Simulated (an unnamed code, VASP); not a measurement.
# Two plane-wave programs on SiO2

File INCAR:

```
SYSTEM = SiO2
  PREC = Accurate
  ENCUT = 600
  EDIFF = 1E-6
  ISMEAR = 0
  SIGMA = 0.05
  LREAL = .FALSE.
  LASPH = .TRUE.
  NELM = 120
  ALGO = Normal
  ISIF = 2
  LWAVE = .FALSE.
  LCHARG = .FALSE.
  GGA = CA
  NBANDS = 34
  GGA_COMPAT = .FALSE.
```

File KPOINTS:

```
regular mesh
0
G
  6 6 4
  0 0 0
```

POSCAR

```
SiO2
1.0
    4.8649246827      0.0000000000      0.0000000000
   -2.4324623414      4.2131483627      0.0000000000
    0.0000000000      0.0000000000      5.3638530568
Si O
3 6
Direct
    0.4703183357      0.0086414329      0.3304518529
    0.0005037727      0.4586778192      0.6602417628
    0.5268813066      0.5350189668      0.0093063842
    0.4169782034      0.2914030686      0.2396049333
    0.7483674569      0.1345119707      0.5303905872
    0.8565887307      0.5702142621      0.8944669680
    0.2673882465      0.3842040014      0.7800132955
    0.1552193494      0.7470254063      0.4635104089
    0.5594894895      0.8685367295      0.0920138070
```

Input for the unnamed code:

```yaml
crystal:
  lattice:
    - [4.8649246827, 0.0, 0.0]
    - [-2.4324623414, 4.2131483627, 0.0]
    - [0.0, 0.0, 5.3638530568]
  atoms:
    - { symbol: Si, position: [0.4703183357, 0.0086414329, 0.3304518529] }
    - { symbol: Si, position: [0.0005037727, 0.4586778192, 0.6602417628] }
    - { symbol: Si, position: [0.5268813066, 0.5350189668, 0.0093063842] }
    - { symbol: O, position: [0.4169782034, 0.2914030686, 0.2396049333] }
    - { symbol: O, position: [0.7483674569, 0.1345119707, 0.5303905872] }
    - { symbol: O, position: [0.8565887307, 0.5702142621, 0.894466968] }
    - { symbol: O, position: [0.2673882465, 0.3842040014, 0.7800132955] }
    - { symbol: O, position: [0.1552193494, 0.7470254063, 0.4635104089] }
    - { symbol: O, position: [0.5594894895, 0.8685367295, 0.092013807] }
kpoints:
  mp_grid: { grid: [6, 6, 4] }
hamiltonian:
  xc: lda
  pseudopotentials: { kind: paw, paw: { folder: soft_1 } }
scf:
  occupations: { method: gaussian, width: 0.05 }
  n_extra_bands: 4
output:
  forces: true
  eigenvalues: true
  stress: true
```

Alike in both runs: task single point; functional LDA; k mesh 6 × 6 × 4; occupations gaussian, width 0.05 eV; no spin polarisation.

|  | VASP | unnamed code |
| --- | --- | --- |
| version | VASP 6.6.1 | unnamed code |
| potentials or method | VASP PAW LDA potentials, release 64 (Si, O) | scalar-relativistic, plane waves, PAW |
| plane-wave cutoff (eV) | 600 | 520 |
| valence electrons in the cell | 48 | 48 |

```tsv
	VASP	unnamed code	unnamed code less VASP
gap on the k mesh at the Fermi level (eV)	5.60	5.60	0.000
pressure (GPa)	-1.0	-1.3	-0.24
traceless stress, the component that is largest in VASP (GPa)	2.38	2.38	+0.003
rms of the force components (eV/Å)	0.639	0.638	-0.0001
```

The unnamed code warns that its potentials were made for another functional, while VASP's fit it. LDA's correlation is that of Perdew and Zunger in VASP and of Perdew and Wang (1992) in the unnamed code. Atom by atom the forces differ by 0.010 eV/Å (rms over components).

How long it took:

|  | unnamed code | VASP |
| --- | --- | --- |
| wall time | 24 s | not given |
| run on | 2 threads | 1 core |
| processor | Arm Neoverse N1 | AMD EPYC 7R13 |
| launch command | `dft run input.yaml --threads 2 --pin off --max-ram 4096MiB --backend cpu --events-out ev --progress --plain --runs-dir out` | `mpirun -np 1 vasp_std > vasp.out` |

Each run was timed once on a host shared with other jobs, which can slow it. A time includes anything else that the run computed. The unnamed code was a development build.
